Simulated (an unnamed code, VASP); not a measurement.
**CrCuO2: VASP beside the unnamed code**

```xyz
4
Lattice="1.4564 0.8408 5.5836 -1.4564 0.8408 5.5836 0.0000 -1.6816 5.5836" Properties=species:S:1:pos:R:3 pbc="T T T"
Cu    0.0000    0.0000    0.0000
Cr    0.0000    0.0000    8.3755
O     0.0000    0.0000   14.9432
O     0.0000    0.0000    1.8078
```

Change from the starting cell: volume scaled by 0.94.

Alike in both runs: task single point; functional PBEsol; k mesh 10 × 10 × 10; occupations fermi-dirac, width 0.05 eV; collinear spin.

|  | VASP | unnamed code |
| --- | --- | --- |
| version | VASP 6.6.1 | unnamed code |
| potentials or method | VASP PAW PBE potentials, release 64 (Cu, Cr_pv, O), cutoff 600 eV | all-electron LAPW, scalar-relativistic |

|  | VASP | unnamed code | unnamed code less VASP |
| --- | --- | --- | --- |
| gap on the k mesh at the Fermi level (eV) | 0.76 | 0.76 | -0.003 |
| least direct gap on the mesh (eV) | 1.06 | 1.06 | -0.003 |
| pressure (GPa) | 9.6 | 9.0 | -0.54 |
| traceless stress, the component that is largest in VASP (GPa) | 2.07 | 1.44 | -0.626 |
| rms of the force components (eV/Å) | 0.043 | 0.052 | +0.0091 |
| net moment per atom (μB) | 0.75 | 0.75 | 0.000 |
| size of the moment on the site where the two differ most (μB) | 2.79 | 2.53 | -0.263 |

VASP's potentials were made for PBE, not for PBEsol. Site moments also hang on the region over which each program counts them. Atom by atom the forces differ by 0.009 eV/Å (rms over components). The unnamed code ran all-electron here, and VASP with PAW potentials.

Cost of the runs:

|  | VASP | unnamed code |
| --- | --- | --- |
| wall time | not given | 108 s |
| run on | 1 core | 4 threads |
| processor | Intel Xeon Platinum 8488C (Sapphire Rapids) | Arm Neoverse N1 |
| launch command | `mpirun -np 1 vasp_std > vasp.out` | `dft run input.yaml --threads 4 --pin off --max-ram 12288MiB --backend cpu --events-out ev --progress --plain --runs-dir out` |

Each time is that of a single run on a shared host, so it is rough. A time includes anything else that the run computed. The unnamed code was a development build.
